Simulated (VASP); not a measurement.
# Si3Sn4 (R32) in VASP: single point with PBE

Aim: the single point of Si3Sn4 with PBE.

Everything below comes from runs of VASP 6.6.1. Logs are shortened: lines on timing, memory, paths and dates and some standing lists are left out, and cuts for length are marked.

## (1) The cell of the first run

It takes space group R32 (No. 155, trigonal). Conventional cell: a = 8.420 Å, b = 8.420 Å, c = 7.954 Å, α = 90.00°, β = 90.00°, γ = 120.00°. Si (site symmetry 2) has 2 Si at 2.78 Å and 9 Sn at 2.86 to 3.74 Å within 3.8 Å. Within 3.8 Å of Sn (site symmetry 2) lie 7 Si at 2.86 to 3.74 Å and 6 Sn at 3.02 to 3.56 Å. Within 3.8 Å of Sn (site symmetry 32) lie 6 Si at 2.92 Å and 6 Sn at 3.56 Å.

The cell was generated, and may not be a known phase.

## (2) Single point, PBE

The input, INCAR:

```
PREC = Accurate ; ENCUT = 500
EDIFF = 1E-6 ; ISMEAR = 0
SIGMA = 0.1 ; LREAL = False
LASPH = True ; NELM = 120
ALGO = Normal ; ISIF = 2
LWAVE = False ; LCHARG = False
GGA = PE ; NBANDS = 43
GGA_COMPAT = False
```

The input, KPOINTS:

```
Automatic mesh
0
Gamma
  3 3 3
```

The input, POSCAR:

```
Si3Sn4
1.0
    4.2098512019      2.4305587247      2.6512904113
   -4.2098512019      2.4305587247      2.6512904113
    0.0000000000     -4.8611174493      2.6512904113
Si Sn
3 4
Direct
    0.6100265352      0.3899734648      0.0000000000
    0.0000000000      0.6100265352      0.3899734648
    0.3899734648      0.0000000000      0.6100265352
    0.2338979682      0.7661020318      0.0000000000
    0.0000000000      0.2338979682      0.7661020318
    0.7661020318      0.0000000000      0.2338979682
    0.5000000000      0.5000000000      0.5000000000
```

Potentials or basis: VASP PAW PBE potentials, release 64 (Si, Sn_d).

The run is started by

```
> cat potpaw_PBE.64/Si/POTCAR potpaw_PBE.64/Sn_d/POTCAR > POTCAR
> mpirun -np 1 vasp_std > vasp.out
```

OUTCAR:

```text
PREC = Accurate
   ENCUT = 500
   EDIFF = 1E-6
   ISMEAR = 0
   LREAL = False
   LASPH = True
   NELM = 120
   ISIF = 2
   GGA = PE

 ion  position               nearest neighbor table
   1  0.610  0.390  0.000-   2 2.78   3 2.78   5 2.86   6 2.86   7 2.92   7 2.92   4 3.17   6 3.35
                             5 3.35
   2  0.000  0.610  0.390-   1 2.78   3 2.78   6 2.86   4 2.86   7 2.92   7 2.92   5 3.17   4 3.35
                             6 3.35
   3  0.390  0.000  0.610-   1 2.78   2 2.78   5 2.86   4 2.86   7 2.92   7 2.92   6 3.17   4 3.35
                             5 3.35
   4  0.234  0.766  0.000-   2 2.86   3 2.86   6 3.02   5 3.02   1 3.17   2 3.35   3 3.35   5 3.41
                             6 3.41   7 3.56   7 3.56
   5  0.000  0.234  0.766-   3 2.86   1 2.86   6 3.02   4 3.02   2 3.17   1 3.35   3 3.35   4 3.41
                             6 3.41   7 3.56   7 3.56
   6  0.766  0.000  0.234-   2 2.86   1 2.86   5 3.02   4 3.02   3 3.17   1 3.35   2 3.35   4 3.41
                             5 3.41   7 3.56   7 3.56
   7  0.500  0.500  0.500-   1 2.92   1 2.92   3 2.92   2 2.92   3 2.92   2 2.92   4 3.56   4 3.56
                             6 3.56   5 3.56   6 3.56   5 3.56

  LATTYP: Found a trigonal (rhomboedric) cell.
 ALAT       =     5.5371295543
 COS(alpha) =    -0.1560965827

  Lattice vectors:

 A1 = (   4.2098512019,   2.4305587247,   2.6512904113)
 A2 = (  -4.2098512019,   2.4305587247,   2.6512904113)
 A3 = (   0.0000000000,  -4.8611174493,   2.6512904113)

Analysis of symmetry for initial positions (statically):
=====================================================================
 Subroutine PRICEL returns:
 Original cell was already a primitive cell.

 Routine SETGRP: Setting up the symmetry group for a
 trigonal (rhombohedral) supercell.

 Subroutine GETGRP returns: Found  6 space group operations
 (whereof  6 operations were pure point group operations)
 out of a pool of 12 trial point group operations.

The static configuration has the point symmetry D_3 .

Analysis of symmetry for dynamics (positions and initial velocities):
=====================================================================
 Subroutine PRICEL returns:
 Original cell was already a primitive cell.

 Routine SETGRP: Setting up the symmetry group for a
 trigonal (rhombohedral) supercell.

 Subroutine GETGRP returns: Found  6 space group operations
 (whereof  6 operations were pure point group operations)
 out of a pool of 12 trial point group operations.

The dynamic configuration has the point symmetry D_3 .

 Subroutine INISYM returns: Found  6 space group operations
 (whereof  6 operations are pure point group operations),
 and found     1 'primitive' translations

----------------------------------------------------------------------------------------

                                     Primitive cell

  volume of cell :     162.7726

  direct lattice vectors                    reciprocal lattice vectors
     4.209851202  2.430558725  2.651290411     0.118769043  0.068571339  0.125724942
    -4.209851202  2.430558725  2.651290411    -0.118769043  0.068571339  0.125724942
     0.000000000 -4.861117449  2.651290411     0.000000000 -0.137142678  0.125724942

  length of vectors
     5.537129554  5.537129554  5.537129554     0.186050733  0.186050733  0.186050733

  position of ions in fractional coordinates (direct lattice)
     0.610026535  0.389973465  0.000000000
     0.000000000  0.610026535  0.389973465
     0.389973465  0.000000000  0.610026535
     0.233897968  0.766102032  0.000000000
     0.000000000  0.233897968  0.766102032
     0.766102032  0.000000000  0.233897968
     0.500000000  0.500000000  0.500000000

  ion indices of the primitive-cell ions
   primitive index   ion index
                 1           1
                 2           2
                 3           3
                 4           4
                 5           5
                 6           6
                 7           7

----------------------------------------------------------------------------------------

 KPOINTS: Automatic mesh

Automatic generation of k-mesh.
 Grid dimensions read from file:
 generate k-points for:    3    3    3

 Generating k-lattice:

  Cartesian coordinates                     Fractional coordinates (reciprocal lattice)
     0.039589681  0.022857113  0.041908314     0.333333333 -0.000000000  0.000000000
    -0.039589681  0.022857113  0.041908314    -0.000000000  0.333333333  0.000000000
     0.000000000 -0.045714226  0.041908314     0.000000000  0.000000000  0.333333333

  Length of vectors
     0.062016911  0.062016911  0.062016911

  Shift w.r.t. Gamma in fractional coordinates (k-lattice)
     0.000000000  0.000000000  0.000000000

 Subroutine IBZKPT returns following result:
 ===========================================

 Found      6 irreducible k-points:

 Following reciprocal coordinates:
            Coordinates               Weight
  0.000000  0.000000  0.000000      1.000000
  0.333333 -0.000000  0.000000      6.000000
  0.333333  0.333333  0.000000      6.000000
 -0.333333  0.333333  0.000000      6.000000
  0.333333  0.333333  0.333333      2.000000
 -0.333333  0.333333  0.333333      6.000000
   k-points           NKPTS =      6   k-points in BZ     NKDIM =      6   number of bands    NBANDS=     43
   number of dos      NEDOS =    301   number of ions     NIONS =      7
   total plane-waves  NPLWV =  64000
   dimension x,y,z NGX =    40 NGY =   40 NGZ =   40
   dimension x,y,z NGXF=    80 NGYF=   80 NGZF=   80
   ions per type =               3   4
   NGX,Y,Z   is equivalent  to a cutoff of  12.01, 12.01, 12.01 a.u.
   NGXF,Y,Z  is equivalent  to a cutoff of  24.02, 24.02, 24.02 a.u.
 SYSTEM =  unknown system
   PREC   = accura    normal or accurate (medium, high low for compatibility)
   ISTART =      0    job   : 0-new  1-cont  2-samecut
   ICHARG =      2    charge: 1-file 2-atom 10-const
   ISPIN  =      1    spin polarized calculation?
   LNONCOLLINEAR =      F non collinear calculations
   LSORBIT =      F    spin-orbit coupling
   LASPH  =      T    aspherical Exc in radial PAW
   ENCUT  =  500.0 eV  36.75 Ry    6.06 a.u.  10.10 10.10 10.10*2*pi/ulx,y,z
   NELM   =    120;   NELMIN=  2; NELMDL= -5     # of ELM steps
   EDIFF  = 0.1E-05   stopping-criterion for ELM
   LREAL  =      F    real-space projection
   EDIFFG = 0.1E-04   stopping-criterion for IOM
   NSW    =      0    number of steps for IOM
   IBRION =     -1    ionic relax: 0-MD 1-quasi-New 2-CG
   NFREE  =      0    steps in history (QN), initial steepest desc. (CG)
   ISIF   =      2    stress and relaxation
   ISYM   =      2    0-nonsym 1-usesym 2-fastsym
   POTIM  = 0.5000    time-step for ionic-motion
   TEBEG  =    0.0;   TEEND  =   0.0 temperature during run
   PSTRESS=    0.0 pullay stress
   NELECT =      68.0000    total number of electrons
   NUPDOWN=      -1.0000    fix difference up-down
   EMIN   =  10.00;   EMAX   =-10.00  energy-range for DOS
   EFERMI =   0.00;   METHOD = LEGACY
   ISMEAR =     0;   SIGMA  =   0.10  broadening in eV -4-tet -1-fermi 0-gaus
   EFERMI_NEDOS =   21; number of points for ismear=-14 and -15
   IALGO  =     38    algorithm
   IMIX   =      4    mixing-type and parameters
     AMIX     =   0.40;   BMIX     =  1.00
     AMIX_MAG =   1.60;   BMIX_MAG =  1.00
  volume/ion in A,a.u.               =      23.25       156.92
  Fermi-wavevector in a.u.,A,eV,Ry     =   1.223819  2.312683 20.377907  1.497734
  Thomas-Fermi vector in A             =   2.358916
   LORBIT       =      0    0 simple, 1 ext, 2 COOP (PROOUT), +10 PAW based schemes
   GGA     = PE    functional components
   LHFCALC =     F    Hartree Fock is set to
   AEXX    =    0.0000 exact exchange contribution
   IVDW    =     0    specifies the selected vdW correction
   LEPSILON=     F    determine dielectric tensor
   LRPA    =     F    only Hartree local field effects (RPA)
 non-spin polarized calculation
 Gauss-broadening in eV      SIGMA  =   0.10
  energy-cutoff  :      500.00
  volume of cell :      162.77
 maximum number of plane-waves:      4144
   NGX = 21   NGY = 21   NGZ = 21

 number of electron      68.0000027 magnetization

 Free energy of the ion-electron system (eV)
  ---------------------------------------------------
  ext. energy  EPLUGINS =         0.00000000
  ---------------------------------------------------
  free energy    TOTEN  =       -29.27627827 eV

  energy without entropy =      -29.26887704  energy(sigma->0) =      -29.27257766

 E-fermi :   7.7581     XC(G=0): -10.2787

 val. band max:        7.5923068228   @ k =   0.0000   0.0000   0.0000
 cond. band min:       7.7875250464   @ k =   0.3333   0.3333   0.3333
 fundamental gap:      0.1952182236
 Fermi energy:         7.7580990806

 k-point     1 :       0.0000    0.0000    0.0000
  band No.  band energies     occupation
      1     -13.8363      2.00000
      2     -13.8248      2.00000
      3     -13.8248      2.00000
      4     -13.7616      2.00000
      5     -13.7616      2.00000
      6     -13.7568      2.00000
[... 35 lines left out ...]
     42      10.9889      0.00000
     43      11.3211      0.00000

 k-point     2 :       0.3333   -0.0000    0.0000
  band No.  band energies     occupation
      1     -13.8391      2.00000
      2     -13.8302      2.00000
      3     -13.8108      2.00000
      4     -13.7755      2.00000
      5     -13.7540      2.00000
      6     -13.7491      2.00000
[... 35 lines left out ...]
     42      11.9577      0.00000
     43      12.7238      0.00000

 k-point     3 :       0.3333    0.3333    0.0000
  band No.  band energies     occupation
      1     -13.8483      2.00000
      2     -13.8241      2.00000
      3     -13.8141      2.00000
      4     -13.7687      2.00000
      5     -13.7588      2.00000
      6     -13.7527      2.00000
[... 35 lines left out ...]
     42      11.0096      0.00000
     43      12.3836      0.00000

 k-point     4 :      -0.3333    0.3333    0.0000
  band No.  band energies     occupation
      1     -13.8405      2.00000
      2     -13.8371      2.00000
      3     -13.8245      2.00000
      4     -13.7713      2.00000
      5     -13.7588      2.00000
      6     -13.7401      2.00000
[... 35 lines left out ...]
     42      11.3942      0.00000
     43      12.0765      0.00000

 k-point     5 :       0.3333    0.3333    0.3333
  band No.  band energies     occupation
      1     -13.8495      2.00000
      2     -13.8324      2.00000
      3     -13.8260      2.00000
      4     -13.7603      2.00000
      5     -13.7594      2.00000
      6     -13.7470      2.00000
[... 35 lines left out ...]
     42      10.9529      0.00000
     43      11.1488      0.00000

 k-point     6 :      -0.3333    0.3333    0.3333
  band No.  band energies     occupation
      1     -13.8417      2.00000
      2     -13.8359      2.00000
      3     -13.8230      2.00000
      4     -13.7782      2.00000
      5     -13.7519      2.00000
      6     -13.7413      2.00000
[... 35 lines left out ...]
     42      11.6611      0.00000
     43      11.8479      0.00000

------------------------ aborting loop because EDIFF is reached ----------------------------------------

  FORCE on cell =-STRESS in cart. coord.  units (eV):
  Direction    XX          YY          ZZ          XY          YZ          ZX
  --------------------------------------------------------------------------------------
  -------------------------------------------------------------------------------------
  Total        0.8290225      0.8290225     -0.0180550     -0.0000000     -0.0000000      0.0000000
  in kB        8.1601004      8.1601004     -0.1777163     -0.0000000     -0.0000000      0.0000000
  external PRESSURE =       5.3808282 kB  Pullay stress =       0.0000000 kB

 VOLUME and BASIS-vectors are now :
 -----------------------------------------------------------------------------
  energy-cutoff  :      500.00
  volume of cell :      162.77
      direct lattice vectors                 reciprocal lattice vectors
     4.209851202  2.430558725  2.651290411     0.118769043  0.068571339  0.125724942
    -4.209851202  2.430558725  2.651290411    -0.118769043  0.068571339  0.125724942
     0.000000000 -4.861117449  2.651290411     0.000000000 -0.137142678  0.125724942

 POSITION                                       TOTAL-FORCE (eV/Angst)
 -----------------------------------------------------------------------------------
      0.92639      2.43056      2.65129        -0.041716      0.000000      0.000000
     -2.56812     -0.41300      2.65129         0.020858     -0.036127      0.000000
      1.64173     -2.01756      2.65129         0.020858      0.036127      0.000000
     -2.24050      2.43056      2.65129        -0.055146      0.000000     -0.000000
     -0.98468     -3.15561      2.65129         0.027573     -0.047758      0.000000
      3.22518      0.72505      2.65129         0.027573      0.047758      0.000000
      0.00000      0.00000      3.97694         0.000000      0.000000      0.000000
 -----------------------------------------------------------------------------------
    total drift:                                0.000000     -0.000000      0.000000

  FREE ENERGIE OF THE ION-ELECTRON SYSTEM (eV)
  ---------------------------------------------------
  free  energy   TOTEN  =       -29.2762782679 eV

  energy  without entropy=      -29.2688770428  energy(sigma->0) =      -29.27257766
```

It took 37 s on 1 thread of Intel Xeon 8481C, shared host; peak memory 0.24 GiB.

What came out:

```
Free energy            : -29.2763 eV
Pressure               : 0.5 GPa
Largest force          : 0.055 eV/Å
Band gap on the k mesh : zero (bands 34 and 35 overlap by 0.89 eV)
```

Forces on the atoms (eV/Å):
```
Si  -0.042  0.000  0.000
Si   0.021 -0.036  0.000
Si   0.021  0.036  0.000
Sn  -0.055  0.000  0.000
Sn   0.028 -0.048  0.000
Sn   0.028  0.048  0.000
Sn   0.000  0.000  0.000
```

Caveat: the k points lie up to 0.39 Å⁻¹ apart, too coarse for converged energies and pressures of a metal; spin-orbit coupling is left out, which moves the levels of the heavy elements.

The gap in the log of VASP goes by the Fermi energy; the results here count the filled bands.